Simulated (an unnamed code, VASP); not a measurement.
## One calculation of MgCdTeS, two programs

INCAR

```
SYSTEM = MgCdTeS
PREC = Accurate ; ENCUT = 600
EDIFF = 1E-7 ; ISMEAR = 0
SIGMA = 0.02 ; LREAL = .False.
LASPH = .True. ; NELM = 120
ALGO = Normal ; ISIF = 3
LWAVE = .False. ; LCHARG = .False.
GGA = PE ; IBRION = 2
NSW = 100 ; EDIFFG = -0.01
GGA_COMPAT = .False. ; NELMIN = 4
```

KPOINTS

```
Automatic mesh
0
Gamma
  6 6 4
  0 0 0
```

The input POSCAR:

```
MgCdTeS
1.0
    4.2068799246      0.0000000000      0.0000000000
   -2.1034399623      3.6432648853      0.0000000000
    0.0000000000      0.0000000000      7.0075373308
Mg Cd Te S
1 1 1 1
Direct
    0.3333333333      0.6666666667      0.9609502342
    0.0000000000      0.0000000000      0.4383722765
    0.6666666667      0.3333333333      0.6491841020
    0.0000000000      0.0000000000      0.0806913773
```

Input for the unnamed code:

```yaml
crystal:
  lattice:
    - [4.2068799246, 0.0, 0.0]
    - [-2.1034399623, 3.6432648853, 0.0]
    - [0.0, 0.0, 7.0075373308]
  atoms:
    - { symbol: Mg, position: [0.3333333333, 0.6666666667, 0.9609502342] }
    - { symbol: Cd, position: [0.0, 0.0, 0.4383722765] }
    - { symbol: Te, position: [0.6666666667, 0.3333333333, 0.649184102] }
    - { symbol: S, position: [0.0, 0.0, 0.0806913773] }
basis:
  ecutwfc: 420
kpoints:
  mp_grid: { grid: [6, 6, 4] }
hamiltonian:
  xc: pbe
scf:
  occupations: { method: gaussian, width: 0.02 }
output:
  forces: true
  stress: true
  eigenvalues: true
relax:
  adjacent_minimum: "off"
  f_tol: 0.01
  max_steps: 80
  cell: { stress_tol: 0.05 }
```

Change from the starting cell: species swapped into the SrAlGeH type (P3m1, No. 156).

Alike in both runs: task relaxation of cell and atoms; functional PBE; k mesh 6 × 6 × 4; occupations gaussian, width 0.02 eV; no spin polarisation.

```csv
,VASP,unnamed code
version,VASP 6.6.1,unnamed code
potentials or method,"VASP PAW PBE potentials, release 64 (Mg, Cd, Te, S), cutoff 600 eV","scalar-relativistic, plane waves, PAW"
valence electrons in the cell,26,52
```

|  | VASP | unnamed code | unnamed code less VASP |
| --- | --- | --- | --- |
| gap on the k mesh at the Fermi level, each at its own relaxed structure (eV) | 0.83 | 0.84 | +0.013 |
| relaxed volume (Å³/atom) | 26.86 | 26.86 | -0.003 |
| relaxed cell length with the largest relative difference (Å) | 7.012 | 7.008 | -0.0046 |

VASP's potentials hold 26 valence electrons a cell and the unnamed code's 52, so a difference there can come from the potentials and not from the codes.

Spin-orbit coupling is off throughout.

Run times:

- unnamed code: 9.8 s of wall time on 1 thread of an AMD EPYC 9R45 (Zen 5), started by `dft run input.yaml --threads 1 --pin off --max-ram 2560MiB --backend cpu --events-out ev --progress --plain --runs-dir out`.

Each time is that of a single run on a host shared with other jobs, which can slow it. The unnamed code's time covers its whole relaxation, of 3 steps. The unnamed code was a development build.
